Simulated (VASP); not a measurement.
# CdS (F-43m) in VASP: single point with PBE

Aim: the single point of CdS with PBE.

All numbers are computed with VASP 6.6.1; they aren't measurements. Logs are shortened: lines on timing, memory, paths and dates and some standing lists are left out, and cuts for length are marked.

## 1. The cell of the first run

Symmetry: F-43m, No. 216, cubic system. Conventional cell: a = 5.878 Å, b = 5.878 Å, c = 5.878 Å, α = 90.00°, β = 90.00°, γ = 90.00°. Cd (site symmetry -43m) has 4 S at 2.55 Å within 3.4 Å. Within 3.4 Å of S (site symmetry -43m) lie 4 Cd at 2.55 Å.

## 2. Single point, PBE

Contents of INCAR:

```
  PREC = Accurate
  ENCUT = 500
  EDIFF = 1E-6
  ISMEAR = 0
  SIGMA = 0.01
  LREAL = F
  LASPH = T
  NELM = 120
  ALGO = Normal
  ISIF = 2
  LWAVE = F
  LCHARG = T
  GGA = PE
  LELF = T
  LVHAR = T
  NBANDS = 16
  GGA_COMPAT = F
```

Contents of KPOINTS:

```
Automatic mesh
0
Gamma
  8 8 8
```

Contents of POSCAR:

```
CdS
1.0
    0.0000000000      2.9392148400      2.9392148400
    2.9392148400      0.0000000000      2.9392148400
    2.9392148400      2.9392148400      0.0000000000
Cd S
1 1
Direct
    0.0000000000      0.0000000000      0.0000000000
    0.2500000000      0.2500000000      0.2500000000
```

Potentials or basis: VASP PAW PBE potentials, release 64 (Cd, S).

The run is started by

```sh
cat potpaw_PBE.64/Cd/POTCAR potpaw_PBE.64/S/POTCAR > POTCAR
mpirun -np 1 vasp_std > vasp.out
```

OUTCAR:

```text
PREC = Accurate
   ENCUT = 500
   EDIFF = 1E-6
   ISMEAR = 0
   LREAL = F
   LASPH = T
   NELM = 120
   ISIF = 2
   GGA = PE

 ion  position               nearest neighbor table
   1  0.000  0.000  0.000-   2 2.55   2 2.55   2 2.55   2 2.55
   2  0.250  0.250  0.250-   1 2.55   1 2.55   1 2.55   1 2.55

  LATTYP: Found a face centered cubic cell.
 ALAT       =     5.8784296800

  Lattice vectors:

 A1 = (   0.0000000000,   2.9392148400,   2.9392148400)
 A2 = (   2.9392148400,   0.0000000000,   2.9392148400)
 A3 = (   2.9392148400,   2.9392148400,   0.0000000000)

Analysis of symmetry for initial positions (statically):
=====================================================================
 Subroutine PRICEL returns:
 Original cell was already a primitive cell.

 Routine SETGRP: Setting up the symmetry group for a
 face centered cubic supercell.

 Subroutine GETGRP returns: Found 24 space group operations
 (whereof 24 operations were pure point group operations)
 out of a pool of 48 trial point group operations.

The static configuration has the point symmetry T_d .

Analysis of symmetry for dynamics (positions and initial velocities):
=====================================================================
 Subroutine PRICEL returns:
 Original cell was already a primitive cell.

 Routine SETGRP: Setting up the symmetry group for a
 face centered cubic supercell.

 Subroutine GETGRP returns: Found 24 space group operations
 (whereof 24 operations were pure point group operations)
 out of a pool of 48 trial point group operations.

The dynamic configuration has the point symmetry T_d .

 Subroutine INISYM returns: Found 24 space group operations
 (whereof 24 operations are pure point group operations),
 and found     1 'primitive' translations

----------------------------------------------------------------------------------------

                                     Primitive cell

  volume of cell :      50.7837

  direct lattice vectors                    reciprocal lattice vectors
     0.000000000  2.939214840  2.939214840    -0.170113458  0.170113458  0.170113458
     2.939214840  0.000000000  2.939214840     0.170113458 -0.170113458  0.170113458
     2.939214840  2.939214840  0.000000000     0.170113458  0.170113458 -0.170113458

  length of vectors
     4.156677489  4.156677489  4.156677489     0.294645152  0.294645152  0.294645152

  position of ions in fractional coordinates (direct lattice)
     0.000000000  0.000000000  0.000000000
     0.250000000  0.250000000  0.250000000

  ion indices of the primitive-cell ions
   primitive index   ion index
                 1           1
                 2           2

----------------------------------------------------------------------------------------

 KPOINTS: Automatic mesh

Automatic generation of k-mesh.
 Grid dimensions read from file:
 generate k-points for:    8    8    8

 Generating k-lattice:

  Cartesian coordinates                     Fractional coordinates (reciprocal lattice)
    -0.021264182  0.021264182  0.021264182     0.125000000  0.000000000  0.000000000
     0.021264182 -0.021264182  0.021264182     0.000000000  0.125000000  0.000000000
     0.021264182  0.021264182 -0.021264182     0.000000000  0.000000000  0.125000000

  Length of vectors
     0.036830644  0.036830644  0.036830644

  Shift w.r.t. Gamma in fractional coordinates (k-lattice)
     0.000000000  0.000000000  0.000000000

 Subroutine IBZKPT returns following result:
 ===========================================

 Found     29 irreducible k-points:

 Following reciprocal coordinates:
            Coordinates               Weight
  0.000000  0.000000  0.000000      1.000000
  0.125000  0.000000  0.000000      8.000000
  0.250000  0.000000  0.000000      8.000000
  0.375000  0.000000  0.000000      8.000000
  0.500000  0.000000  0.000000      4.000000
  0.125000  0.125000  0.000000      6.000000
[... 16 lines left out ...]
  0.500000  0.250000  0.125000     48.000000
 -0.375000  0.250000  0.125000     24.000000
 [... further k-points ...]
   k-points           NKPTS =     29   k-points in BZ     NKDIM =     29   number of bands    NBANDS=     16
   number of dos      NEDOS =    301   number of ions     NIONS =      2
   total plane-waves  NPLWV =  27000
   dimension x,y,z NGX =    30 NGY =   30 NGZ =   30
   dimension x,y,z NGXF=    60 NGYF=   60 NGZF=   60
   ions per type =               1   1
   NGX,Y,Z   is equivalent  to a cutoff of  12.00, 12.00, 12.00 a.u.
   NGXF,Y,Z  is equivalent  to a cutoff of  24.00, 24.00, 24.00 a.u.
 SYSTEM =  unknown system
   PREC   = accura    normal or accurate (medium, high low for compatibility)
   ISTART =      0    job   : 0-new  1-cont  2-samecut
   ICHARG =      2    charge: 1-file 2-atom 10-const
   ISPIN  =      1    spin polarized calculation?
   LNONCOLLINEAR =      F non collinear calculations
   LSORBIT =      F    spin-orbit coupling
   LASPH  =      T    aspherical Exc in radial PAW
   ENCUT  =  500.0 eV  36.75 Ry    6.06 a.u.   7.58  7.58  7.58*2*pi/ulx,y,z
   NELM   =    120;   NELMIN=  2; NELMDL= -5     # of ELM steps
   EDIFF  = 0.1E-05   stopping-criterion for ELM
   LREAL  =      F    real-space projection
   EDIFFG = 0.1E-04   stopping-criterion for IOM
   NSW    =      0    number of steps for IOM
   IBRION =     -1    ionic relax: 0-MD 1-quasi-New 2-CG
   NFREE  =      0    steps in history (QN), initial steepest desc. (CG)
   ISIF   =      2    stress and relaxation
   ISYM   =      2    0-nonsym 1-usesym 2-fastsym
   POTIM  = 0.5000    time-step for ionic-motion
   TEBEG  =    0.0;   TEEND  =   0.0 temperature during run
   PSTRESS=    0.0 pullay stress
   NELECT =      18.0000    total number of electrons
   NUPDOWN=      -1.0000    fix difference up-down
   EMIN   =  10.00;   EMAX   =-10.00  energy-range for DOS
   EFERMI =   0.00;   METHOD = LEGACY
   ISMEAR =     0;   SIGMA  =   0.01  broadening in eV -4-tet -1-fermi 0-gaus
   EFERMI_NEDOS =   21; number of points for ismear=-14 and -15
   IALGO  =     38    algorithm
   IMIX   =      4    mixing-type and parameters
     AMIX     =   0.40;   BMIX     =  1.00
     AMIX_MAG =   1.60;   BMIX_MAG =  1.00
  volume/ion in A,a.u.               =      25.39       171.35
  Fermi-wavevector in a.u.,A,eV,Ry     =   1.158575  2.189390 18.263062  1.342297
  Thomas-Fermi vector in A             =   2.295176
   LORBIT       =      0    0 simple, 1 ext, 2 COOP (PROOUT), +10 PAW based schemes
   GGA     = PE    functional components
   LHFCALC =     F    Hartree Fock is set to
   AEXX    =    0.0000 exact exchange contribution
   IVDW    =     0    specifies the selected vdW correction
   LEPSILON=     F    determine dielectric tensor
   LRPA    =     F    only Hartree local field effects (RPA)
 non-spin polarized calculation
 Gauss-broadening in eV      SIGMA  =   0.01
  energy-cutoff  :      500.00
  volume of cell :       50.78
 maximum number of plane-waves:      1308
   NGX = 15   NGY = 15   NGZ = 15

 number of electron      17.9999992 magnetization

 Free energy of the ion-electron system (eV)
  ---------------------------------------------------
  ext. energy  EPLUGINS =         0.00000000
  ---------------------------------------------------
  free energy    TOTEN  =        -6.13917100 eV

  energy without entropy =       -6.13917100  energy(sigma->0) =       -6.13917100

 E-fermi :   1.2389     XC(G=0):  -9.0411

 val. band max:        1.1177335795   @ k =   0.0000   0.0000   0.0000
 cond. band min:       2.2158846370   @ k =   0.0000   0.0000   0.0000
 fundamental gap:      1.0981510575
 Fermi energy:         1.2388628972

 k-point     1 :       0.0000    0.0000    0.0000
  band No.  band energies     occupation
      1     -11.1119      2.00000
      2      -6.5290      2.00000
      3      -6.5290      2.00000
      4      -6.5290      2.00000
      5      -6.0804      2.00000
      6      -6.0804      2.00000
[... 8 lines left out ...]
     15      12.5624      0.00000
     16      12.5624      0.00000

 k-point     2 :       0.1250    0.0000    0.0000
  band No.  band energies     occupation
      1     -11.0530      2.00000
      2      -6.5078      2.00000
      3      -6.5078      2.00000
      4      -6.4762      2.00000
      5      -6.0813      2.00000
      6      -6.0813      2.00000
[... 8 lines left out ...]
     15      11.9743      0.00000
     16      13.0266      0.00000

 k-point     3 :       0.2500    0.0000    0.0000
  band No.  band energies     occupation
      1     -10.9099      2.00000
      2      -6.4620      2.00000
      3      -6.4620      2.00000
      4      -6.2898      2.00000
      5      -6.0762      2.00000
      6      -6.0762      2.00000
[... 8 lines left out ...]
     15      11.7402      0.00000
     16      12.3943      0.00000

 k-point     4 :       0.3750    0.0000    0.0000
  band No.  band energies     occupation
      1     -10.7669      2.00000
      2      -6.4267      2.00000
      3      -6.4267      2.00000
      4      -6.0575      2.00000
      5      -6.0575      2.00000
      6      -5.9553      2.00000
[... 8 lines left out ...]
     15      12.5784      0.00000
     16      12.5784      0.00000

 k-point     5 :       0.5000    0.0000    0.0000
  band No.  band energies     occupation
      1     -10.7081      2.00000
      2      -6.4158      2.00000
      3      -6.4158      2.00000
      4      -6.0450      2.00000
      5      -6.0450      2.00000
      6      -5.7206      2.00000
[... 8 lines left out ...]
     15      13.6153      0.00000
     16      13.6153      0.00000

 k-point     6 :       0.1250    0.1250    0.0000
  band No.  band energies     occupation
      1     -11.0335      2.00000
      2      -6.4875      2.00000
      3      -6.4875      2.00000
      4      -6.4854      2.00000
      5      -6.0952      2.00000
      6      -6.0685      2.00000
[... 8 lines left out ...]
     15      12.6660      0.00000
     16      13.6317      0.00000

 k-point     7 :       0.2500    0.1250    0.0000
  band No.  band energies     occupation
      1     -10.9187      2.00000
      2      -6.4584      2.00000
      3      -6.4382      2.00000
      4      -6.3510      2.00000
      5      -6.0974      2.00000
      6      -6.0570      2.00000
[... 8 lines left out ...]
     15      12.5460      0.00000
     16      13.7612      0.00000

 k-point     8 :       0.3750    0.1250    0.0000
  band No.  band energies     occupation
      1     -10.7764      2.00000
      2      -6.4224      2.00000
      3      -6.3971      2.00000
      4      -6.1474      2.00000
      5      -6.0432      2.00000
      6      -5.9931      2.00000
[... 8 lines left out ...]
     15      13.0606      0.00000
     16      13.2267      0.00000

 k-point     9 :       0.5000    0.1250    0.0000
  band No.  band energies     occupation
      1     -10.6905      2.00000
      2      -6.4042      2.00000
      3      -6.3839      2.00000
      4      -6.0828      2.00000
      5      -6.0419      2.00000
      6      -5.7096      2.00000
[... 8 lines left out ...]
     15      13.4569      0.00000
     16      13.6462      0.00000
[... 172 lines left out ...]
 k-point    19 :       0.5000    0.3750    0.0000
  band No.  band energies     occupation
      1     -10.6023      2.00000
      2      -6.3217      2.00000
      3      -6.2309      2.00000
      4      -6.2112      2.00000
      5      -6.0118      2.00000
      6      -5.6661      2.00000
[... 8 lines left out ...]
     15      13.7647      0.00000
     16      14.6902      0.00000

 k-point    20 :      -0.3750    0.3750    0.0000
  band No.  band energies     occupation
      1     -10.5951      2.00000
      2      -6.3408      2.00000
      3      -6.2548      2.00000
      4      -6.1630      2.00000
      5      -6.0384      2.00000
      6      -5.5360      2.00000
[... 8 lines left out ...]
     15      13.0831      0.00000
     16      15.2611      0.00000

 k-point    21 :       0.5000    0.5000    0.0000
  band No.  band energies     occupation
      1     -10.5834      2.00000
      2      -6.3224      2.00000
      3      -6.2023      2.00000
      4      -6.2023      2.00000
      5      -5.9991      2.00000
      6      -5.6577      2.00000
[... 8 lines left out ...]
     15      13.4751      0.00000
     16      14.5561      0.00000

 k-point    22 :       0.3750    0.2500    0.1250
  band No.  band energies     occupation
      1     -10.8049      2.00000
      2      -6.4124      2.00000
      3      -6.3881      2.00000
      4      -6.2281      2.00000
      5      -6.0716      2.00000
      6      -6.0220      2.00000
[... 8 lines left out ...]
     15      13.0774      0.00000
     16      14.9173      0.00000

 k-point    23 :       0.5000    0.2500    0.1250
  band No.  band energies     occupation
      1     -10.6925      2.00000
      2      -6.3789      2.00000
      3      -6.3548      2.00000
      4      -6.1397      2.00000
      5      -6.0486      2.00000
      6      -5.7987      2.00000
[... 8 lines left out ...]
     15      13.8435      0.00000
     16      14.1520      0.00000

 k-point    24 :      -0.3750    0.2500    0.1250
  band No.  band energies     occupation
      1     -10.6466      2.00000
      2      -6.3743      2.00000
      3      -6.3391      2.00000
      4      -6.1034      2.00000
      5      -6.0550      2.00000
      6      -5.6133      2.00000
[... 8 lines left out ...]
     15      13.3569      0.00000
     16      14.2119      0.00000

 [... further k-points ...]
[... 5 lines left out ...]
  --------------------------------------------------------------------------------------
  -------------------------------------------------------------------------------------
  Total        0.5389250      0.5389250      0.5389250      0.0000000     -0.0000000      0.0000000
  in kB       17.0025831     17.0025831     17.0025831      0.0000000     -0.0000000      0.0000000
  external PRESSURE =      17.0025831 kB  Pullay stress =       0.0000000 kB

 VOLUME and BASIS-vectors are now :
 -----------------------------------------------------------------------------
  energy-cutoff  :      500.00
  volume of cell :       50.78
      direct lattice vectors                 reciprocal lattice vectors
     0.000000000  2.939214840  2.939214840    -0.170113458  0.170113458  0.170113458
     2.939214840  0.000000000  2.939214840     0.170113458 -0.170113458  0.170113458
     2.939214840  2.939214840  0.000000000     0.170113458  0.170113458 -0.170113458

 POSITION                                       TOTAL-FORCE (eV/Angst)
 -----------------------------------------------------------------------------------
      0.00000      0.00000      0.00000        -0.000000     -0.000000     -0.000000
      1.46961      1.46961      1.46961         0.000000      0.000000      0.000000
 -----------------------------------------------------------------------------------
    total drift:                               -0.000000     -0.000000     -0.000000

  FREE ENERGIE OF THE ION-ELECTRON SYSTEM (eV)
  ---------------------------------------------------
  free  energy   TOTEN  =        -6.1391709970 eV

  energy  without entropy=       -6.1391709970  energy(sigma->0) =       -6.13917100
```

Wall time 43 s (1 thread of Intel Xeon 8259CL, shared host); peak memory 0.18 GiB.

What came out:

| Property | Result |
| --- | --- |
| Free energy | -6.1392 eV |
| Pressure | 1.7 GPa |
| Band gap on the k mesh | 1.10 eV, direct |
